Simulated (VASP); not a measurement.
# Cu (I4/mmm) in VASP: a series of runs

Aim: see how the results for Cu move with the level of theory and the settings. Levels: LDA, BLYP+D3(BJ). Tasks: relaxation of cell and atoms.

All numbers are computed with VASP 6.6.1; they aren't measurements. Logs are shortened: lines on timing, memory, paths and dates and some standing lists are left out, and cuts for length are marked.

## (1) The cell of the first run

The structure is tetragonal, space group I4/mmm (No. 139). The conventional cell has a = 2.886 Å, b = 2.886 Å, c = 2.752 Å, α = 90.00°, β = 90.00°, γ = 90.00°. Within 3.2 Å of Cu (site symmetry 4/mmm) lie 14 Cu at 2.46 to 2.89 Å.

## (2) Relaxation of cell and atoms, LDA

INCAR reads:

```
SYSTEM = Cu
PREC = Accurate
ENCUT = 600
EDIFF = 1E-7
ISMEAR = -1
SIGMA = 0.15
LREAL = .FALSE.
LASPH = .TRUE.
NELM = 120
ALGO = Normal
ISIF = 3
LWAVE = .FALSE.
LCHARG = .FALSE.
GGA = CA
IBRION = 2
NSW = 80
EDIFFG = -0.02
GGA_COMPAT = .FALSE.
NELMIN = 4
```

KPOINTS reads:

```
regular mesh
0
G
  14 14 14
  0 0 0
```

POSCAR reads:

```
Cu
1.0
   -1.4427930000      1.4427930000      1.3760810000
    1.4427930000     -1.4427930000      1.3760810000
    1.4427930000      1.4427930000     -1.3760810000
Cu
1
Direct
    0.0000000000      0.0000000000      0.0000000000
```

Potentials or basis: VASP PAW LDA potentials, release 64 (Cu).

Run with:

```
> cat potpaw_LDA.64/Cu/POTCAR > POTCAR
> mpirun -np 1 vasp_std > vasp.out
```

OUTCAR:

```text
SYSTEM = Cu
   PREC = Accurate
   ENCUT = 600
   EDIFF = 1E-7
   ISMEAR = -1
   LREAL = .FALSE.
   LASPH = .TRUE.
   NELM = 120
   ISIF = 3
   GGA = CA
   IBRION = 2
   NSW = 80
   EDIFFG = -0.02
   NELMIN = 4

 ion  position               nearest neighbor table
   1  0.000  0.000  0.000-

  LATTYP: Found a body centered tetragonal cell.
 ALAT       =     2.8855860000
 C/A-ratio  =     0.9537619049

  Lattice vectors:

 A1 = (  -1.4427930000,   1.4427930000,   1.3760810000)
 A2 = (   1.4427930000,  -1.4427930000,   1.3760810000)
 A3 = (   1.4427930000,   1.4427930000,  -1.3760810000)

Analysis of symmetry for initial positions (statically):
=====================================================================
 Subroutine PRICEL returns:
 Original cell was already a primitive cell.

 Routine SETGRP: Setting up the symmetry group for a
 body centered tetragonal supercell.

 Subroutine GETGRP returns: Found 16 space group operations
 (whereof 16 operations were pure point group operations)
 out of a pool of 16 trial point group operations.

The static configuration has the point symmetry D_4h.

Analysis of symmetry for dynamics (positions and initial velocities):
=====================================================================
 Subroutine PRICEL returns:
 Original cell was already a primitive cell.

 Routine SETGRP: Setting up the symmetry group for a
 body centered tetragonal supercell.

 Subroutine GETGRP returns: Found 16 space group operations
 (whereof 16 operations were pure point group operations)
 out of a pool of 16 trial point group operations.

The dynamic configuration has the point symmetry D_4h.

 Subroutine INISYM returns: Found 16 space group operations
 (whereof 16 operations are pure point group operations),
 and found     1 'primitive' translations

----------------------------------------------------------------------------------------

                                     Primitive cell

  volume of cell :      11.4581

  direct lattice vectors                    reciprocal lattice vectors
    -1.442793000  1.442793000  1.376081000     0.000000000  0.346550060  0.363350704
     1.442793000 -1.442793000  1.376081000     0.346550060  0.000000000  0.363350704
     1.442793000  1.442793000 -1.376081000     0.346550060  0.346550060  0.000000000

  length of vectors
     2.461077447  2.461077447  2.461077447     0.502116199  0.502116199  0.490095794

  position of ions in fractional coordinates (direct lattice)
[... 93 lines left out ...]
   EFERMI_NEDOS =   21; number of points for ismear=-14 and -15
   IALGO  =     38    algorithm
   IMIX   =      4    mixing-type and parameters
     AMIX     =   0.40;   BMIX     =  1.00
     AMIX_MAG =   1.60;   BMIX_MAG =  1.00
  volume/ion in A,a.u.               =      11.46        77.32
  Fermi-wavevector in a.u.,A,eV,Ry     =   1.614985  3.051878 35.486378  2.608175
  Thomas-Fermi vector in A             =   2.709805
   LORBIT       =      0    0 simple, 1 ext, 2 COOP (PROOUT), +10 PAW based schemes
   GGA     = CA    functional components
   LHFCALC =     F    Hartree Fock is set to
   AEXX    =    0.0000 exact exchange contribution
   IVDW    =     0    specifies the selected vdW correction
   LEPSILON=     F    determine dielectric tensor
   LRPA    =     F    only Hartree local field effects (RPA)
 conjugate gradient relaxation of ions
 non-spin polarized calculation
  energy-cutoff  :      600.00
  volume of cell :       11.46
 maximum number of plane-waves:       400
   NGX =  9   NGY =  9   NGZ =  9

--------------------------------------- Ionic step        1  -------------------------------------------

 number of electron      11.0000000 magnetization

 Free energy of the ion-electron system (eV)
  ---------------------------------------------------
  ext. energy  EPLUGINS =         0.00000000
  ---------------------------------------------------
  free energy    TOTEN  =        -4.66620476 eV

  energy without entropy =       -4.63928226  energy(sigma->0) =       -4.65274351

------------------------ aborting loop because EDIFF is reached ----------------------------------------

  FORCE on cell =-STRESS in cart. coord.  units (eV):
  Direction    XX          YY          ZZ          XY          YZ          ZX
  --------------------------------------------------------------------------------------
  -------------------------------------------------------------------------------------
  Total       -0.4763770     -0.4763770     -0.5079090      0.0000000      0.0000000     -0.0000000
  in kB      -66.6115155    -66.6115155    -71.0206196      0.0000000      0.0000000     -0.0000000
  external PRESSURE =     -68.0812169 kB  Pullay stress =       0.0000000 kB
[... 57 lines left out ...]
--------------------------------------- Ionic step        3  -------------------------------------------

 number of electron      11.0000002 magnetization

 Free energy of the ion-electron system (eV)
  ---------------------------------------------------
  ext. energy  EPLUGINS =         0.00000000
  ---------------------------------------------------
  free energy    TOTEN  =        -4.67661536 eV

  energy without entropy =       -4.65045657  energy(sigma->0) =       -4.66353596

 E-fermi :   8.2937     XC(G=0): -13.5308

 val. band max:        8.2925454795   @ k =   0.5000   0.2143   0.1429
 cond. band min:       8.3068666282   @ k =   0.5000   0.3571   0.0000
 fundamental gap:      0.0143211487
 Fermi energy:         8.2937117565

 k-point     1 :       0.0000    0.0000    0.0000
  band No.  band energies     occupation
      1      -1.6279      2.00000
      2       4.7445      2.00000
      3       4.9587      2.00000
      4       4.9587      2.00000
      5       5.8985      2.00000
      6       6.1293      2.00000
      7      33.6064      0.00000
      8      33.6064      0.00000
      9      34.9022      0.00000
[... 265 lines left out ...]
 k-point    24 :       0.2857    0.1429    0.0000
  band No.  band energies     occupation
      1       2.7569      2.00000
      2       4.1994      2.00000
      3       4.8104      2.00000
      4       5.8761      2.00000
      5       6.3115      2.00000
      6       7.2811      1.99766
      7      17.7410      0.00000
      8      22.4022      0.00000
      9      26.6448      0.00000

 [... further k-points ...]

------------------------ aborting loop because EDIFF is reached ----------------------------------------

  FORCE on cell =-STRESS in cart. coord.  units (eV):
  Direction    XX          YY          ZZ          XY          YZ          ZX
  --------------------------------------------------------------------------------------
  -------------------------------------------------------------------------------------
  Total        0.0079730      0.0079730     -0.0173716      0.0000000      0.0000000      0.0000000
  in kB        1.1623409      1.1623409     -2.5325066      0.0000000      0.0000000      0.0000000
  external PRESSURE =      -0.0692749 kB  Pullay stress =       0.0000000 kB
[... 16 lines left out ...]
  FREE ENERGIE OF THE ION-ELECTRON SYSTEM (eV)
  ---------------------------------------------------
  free  energy   TOTEN  =        -4.6766153586 eV

  energy  without entropy=       -4.6504565697  energy(sigma->0) =       -4.66353596

 reached required accuracy - stopping structural energy minimisation
```

OSZICAR:

```text
N       E                     dE             d eps       ncg     rms          rms(c)
DAV:   1     0.386246667210E+02    0.38625E+02   -0.62385E+03  4536   0.235E+03
DAV:   2    -0.517233783999E+01   -0.43797E+02   -0.41783E+02  4433   0.210E+02
DAV:   3    -0.566138792184E+01   -0.48905E+00   -0.48774E+00  5075   0.323E+01
[... 23 lines left out ...]
DAV:   3    -0.468280987320E+01    0.51088E-01   -0.40176E-01  4595   0.159E+01    0.546E-01
DAV:   4    -0.467665068429E+01    0.61592E-02   -0.10932E-02  6615   0.168E+00    0.551E-02
DAV:   5    -0.467661919193E+01    0.31492E-04   -0.26736E-04  4958   0.392E-01    0.167E-02
DAV:   6    -0.467661540234E+01    0.37896E-05   -0.75707E-06  6399   0.487E-02    0.223E-03
DAV:   7    -0.467661535857E+01    0.43766E-07   -0.27704E-07  2639   0.118E-02
   3 F= -.46766154E+01 E0= -.46635360E+01  d E =-.104106E-01
```

Wall time 27 s (1 thread of Intel Xeon 8481C, shared host); peak memory 0.15 GiB.

Results:

```yaml
Free_energy: -4.6766 eV
Relaxed_volume: 10.99 Å³/atom
Relaxed_cell: a = 2.427 Å, b = 2.427 Å, c = 2.427 Å, α = 108.19°, β = 108.19°, γ = 112.06°
Space_group_after_relaxing_to_0.1_Å: I4/mmm (No. 139)
Energy_gained_by_relaxing: 10.4 meV/atom
Ionic_steps: 3
Pressure_after_relaxing: 0.0 GPa
Band_gap_on_the_k_mesh: zero (an odd number of electrons rules out a gap without spin polarisation)
```

Step by step:
```
step  energy change (eV)  largest force (eV/Å)  pressure (GPa)  volume (Å³)
   1              0.0000                0.0000           -6.81        11.46
   2             -0.0048                0.0000            5.77        10.67
   3             -0.0104                0.0000           -0.01        10.99
```

Final structure:
```
Cu
1.0
    -1.42330    1.42330    1.35626
     1.42330   -1.42330    1.35626
     1.42330    1.42330   -1.35626
Cu
1
Direct
  0.00000 0.00000 0.00000
```

## (3) Relaxation of cell and atoms, BLYP+D3(BJ)

INCAR reads:

```
AGGAC    = 1.0          
AGGAX    = 1.0          
ALDAC    = 0.0          
ALDAX    = 1.0          
ALGO     = Normal         # electronic algorithm
EDIFF    = 1E-7           # SCF threshold, eV
EDIFFG   = -0.02          # ionic threshold
ENCUT    = 600            # plane-wave cutoff, eV
GGA      = B5             # functional
GGA_COMPAT= F            
IBRION   = 2              # ionic algorithm
ISIF     = 3              # what is computed and relaxed
ISMEAR   = -1             # smearing method
IVDW     = 12             # dispersion correction
LASPH    = T              # aspherical terms in the spheres
LCHARG   = F              # write CHGCAR
LREAL    = F              # projectors in reciprocal space
LWAVE    = F              # write WAVECAR
NELM     = 120            # most SCF steps
NELMIN   = 4            
NSW      = 80             # ionic steps
PREC     = Accurate       # precision mode
SIGMA    = 0.15           # smearing width, eV
VDW_A1   = 0.4298       
VDW_A2   = 4.2359       
VDW_S6   = 1.0          
VDW_S8   = 2.6996
```

KPOINTS reads:

```
k-points
0
Gamma
  14 14 14
```

POSCAR is that of step 2.

Potentials or basis: VASP PAW PBE potentials, release 64 (Cu).

Run with:

```
> cat potpaw_PBE.64/Cu/POTCAR > POTCAR
> mpirun -np 1 vasp_std > vasp.out
```

OUTCAR:

```text
EDIFF = 1E-7
   EDIFFG = -0.02
   ENCUT = 600
   GGA = B5
   IBRION = 2
   ISIF = 3
   ISMEAR = -1
   IVDW = 12
   LASPH = T
   LREAL = F
   NELM = 120
   NELMIN = 4
   NSW = 80
   PREC = Accurate
 IVDW          = 12

 ion  position               nearest neighbor table
   1  0.000  0.000  0.000-

  LATTYP: Found a body centered tetragonal cell.
 ALAT       =     2.8855860000
 C/A-ratio  =     0.9537619049

  Lattice vectors:

 A1 = (  -1.4427930000,   1.4427930000,   1.3760810000)
 A2 = (   1.4427930000,  -1.4427930000,   1.3760810000)
 A3 = (   1.4427930000,   1.4427930000,  -1.3760810000)

Analysis of symmetry for initial positions (statically):
=====================================================================
 Subroutine PRICEL returns:
 Original cell was already a primitive cell.

 Routine SETGRP: Setting up the symmetry group for a
 body centered tetragonal supercell.

 Subroutine GETGRP returns: Found 16 space group operations
[... 284 lines left out ...]
  ext. energy  EPLUGINS =         0.00000000
  ---------------------------------------------------
  free energy    TOTEN  =        -2.86321881 eV

  energy without entropy =       -2.83684302  energy(sigma->0) =       -2.85003091

 E-fermi :   8.7858     XC(G=0): -12.4605

 val. band max:        8.7697322726   @ k =   0.2143   0.1429   0.1429
 cond. band min:       8.7895526240   @ k =   0.5000   0.1429   0.0714
 fundamental gap:      0.0198203514
 Fermi energy:         8.7858262536

 k-point     1 :       0.0000    0.0000    0.0000
  band No.  band energies     occupation
      1      -0.9107      2.00000
      2       5.2362      2.00000
      3       5.4408      2.00000
      4       5.4408      2.00000
      5       6.3389      2.00000
      6       6.5572      2.00000
      7      34.1122      0.00000
      8      34.1122      0.00000
      9      35.4325      0.00000
[... 265 lines left out ...]
 k-point    24 :       0.2857    0.1429    0.0000
  band No.  band energies     occupation
      1       3.3762      2.00000
      2       4.7200      2.00000
      3       5.3475      2.00000
      4       6.3181      2.00000
      5       6.7399      2.00000
      6       7.7444      1.99807
      7      18.1342      0.00000
      8      22.7695      0.00000
      9      26.9435      0.00000

 [... further k-points ...]

------------------------ aborting loop because EDIFF is reached ----------------------------------------

 Edisp (eV)   -1.39097

 E8    (eV) :    -1.0143
[... 24 lines left out ...]
  FREE ENERGIE OF THE ION-ELECTRON SYSTEM (eV)
  ---------------------------------------------------
  free  energy   TOTEN  =        -4.2541855900 eV

  energy  without entropy=       -4.2278097958  energy(sigma->0) =       -4.24099769

 reached required accuracy - stopping structural energy minimisation
```

OSZICAR:

```text
N       E                     dE             d eps       ncg     rms          rms(c)
DAV:   1     0.406651257598E+02    0.40665E+02   -0.62705E+03  4512   0.231E+03
DAV:   2    -0.322549948820E+01   -0.43891E+02   -0.41886E+02  4429   0.210E+02
DAV:   3    -0.372314491230E+01   -0.49765E+00   -0.49651E+00  5041   0.324E+01
[... 32 lines left out ...]
DAV:   1    -0.286326164432E+01    0.58725E-03   -0.83261E-04  4588   0.770E-01    0.537E-02
DAV:   2    -0.286323202458E+01    0.29620E-04   -0.61315E-04  4614   0.587E-01    0.203E-02
DAV:   3    -0.286321983007E+01    0.12195E-04   -0.92610E-05  4592   0.235E-01    0.759E-03
DAV:   4    -0.286321884025E+01    0.98982E-06   -0.14451E-06  6045   0.161E-02    0.279E-04
DAV:   5    -0.286321881019E+01    0.30062E-07   -0.55737E-09  2307   0.940E-04
   4 F= -.42541856E+01 E0= -.42409977E+01  d E =-.258388E-02
```

Run time: 83 s. Hardware: 1 thread of Intel Xeon 8481C, shared host; peak memory 0.17 GiB.

Results:

```yaml
Free_energy: -4.2542 eV
Relaxed_volume: 11.21 Å³/atom
Relaxed_cell: a = 2.443 Å, b = 2.443 Å, c = 2.443 Å, α = 108.19°, β = 108.19°, γ = 112.07°
Space_group_after_relaxing_to_0.1_Å: I4/mmm (No. 139)
Energy_gained_by_relaxing: 2.6 meV/atom
Ionic_steps: 4
Pressure_after_relaxing: 0.1 GPa
Band_gap_on_the_k_mesh: zero (an odd number of electrons rules out a gap without spin polarisation)
Dispersion_energy_per_atom: -1.391 eV
```

Stress tensor (GPa, compression positive):
```
 0.24  0.00  0.00
 0.00  0.24  0.00
 0.00  0.00 -0.27
```

Step by step:
```tsv
step	energy change (eV)	largest force (eV/Å)	pressure (GPa)	volume (Å³)
1	0.0000	0.0000	-3.33	11.46
2	-0.0015	0.0000	2.32	11.07
3	-0.0026	0.0000	0.00	11.22
4	-0.0026	0.0000	0.07	11.21
```

Final structure:
```
CELL_PARAMETERS angstrom
-1.43293 1.43293 1.36505
1.43293 -1.43293 1.36505
1.43293 1.43293 -1.36505
ATOMIC_POSITIONS crystal
Cu 0.00000 0.00000 0.00000
```

Caveat: the dispersion term is far too large for a dense solid, which distorts pressure and volume; the PAW data sets were made with another functional, which shifts forces and pressure a little.
